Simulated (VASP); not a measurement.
Write the native input for VASP 6.6.1 that does the following.

| Item | Value |
| --- | --- |
| Task | single point |
| Functional | PBE |
| Potentials or basis | VASP PAW PBE potentials, release 64 (Pr_3, Sc_sv, O), 4f in core |
| Cutoff | 600 eV |
| k mesh | 5 × 5 × 4 |
| Occupations | gaussian, width 0.2 eV |
| Spin | no spin polarisation |
| Dipole correction | no |
| Further INCAR settings | ALGO = Normal; EDIFF = 1e-06; NBANDS = 21 |

The structure of PrScO lies in POSCAR:

```
PrScO
1.0
    3.1617037999      0.0000000000      0.0000000000
    0.0000000000      3.1617037999      0.0000000000
    0.0000000000      0.0000000000      5.5349828334
Pr Sc O
1 1 1
Direct
    0.0000000000      0.0000000000      0.8127321545
    0.5000000000      0.5000000000      0.3126565490
    0.0000000000      0.0000000000      0.3125670365
```

The cell was generated, and may not be a known phase.

One way to write it, as run:

INCAR

```
ALGO     = Normal         # electronic algorithm
EDIFF    = 1E-6           # SCF threshold, eV
ENCUT    = 600            # plane-wave cutoff, eV
GGA      = PE             # functional
GGA_COMPAT= False        
ISIF     = 2              # what is computed and relaxed
ISMEAR   = 0              # smearing method
LASPH    = True           # aspherical terms in the spheres
LCHARG   = True           # write CHGCAR
LELF     = True           # ELF
LMAXMIX  = 6              # l up to which the mixer works
LREAL    = False          # projectors in reciprocal space
LVHAR    = True         
LWAVE    = False          # write WAVECAR
NBANDS   = 21             # bands
NELM     = 200            # most SCF steps
PREC     = Accurate       # precision mode
SIGMA    = 0.2            # smearing width, eV
```

KPOINTS

```
k-points
0
Gamma
  5 5 4
```

Potentials or basis: VASP PAW PBE potentials, release 64 (Pr_3, Sc_sv, O), 4f in core.

The run is started by

```console
$ cat potpaw_PBE.64/Pr_3/POTCAR potpaw_PBE.64/Sc_sv/POTCAR potpaw_PBE.64/O/POTCAR > POTCAR
$ mpirun -np 1 vasp_std > vasp.out
```

Results of the run:

```
Pressure               : 0.2 GPa
Band gap on the k mesh : zero (bands 14 and 15 overlap by 1.49 eV)
```

Caveat: the k points lie up to 0.40 Å⁻¹ apart, too coarse for converged energies and pressures of a metal; spin-orbit coupling is left out, which moves the levels of the heavy elements; the 4f electrons are frozen in the core, so they carry no moment and show no levels; the run has no spin polarisation.

Wall time 31 s on 1 thread of Intel(R) Xeon(R) Platinum 8488C (Sapphire Rapids), with other jobs on the host, peak memory 0.2 GiB.
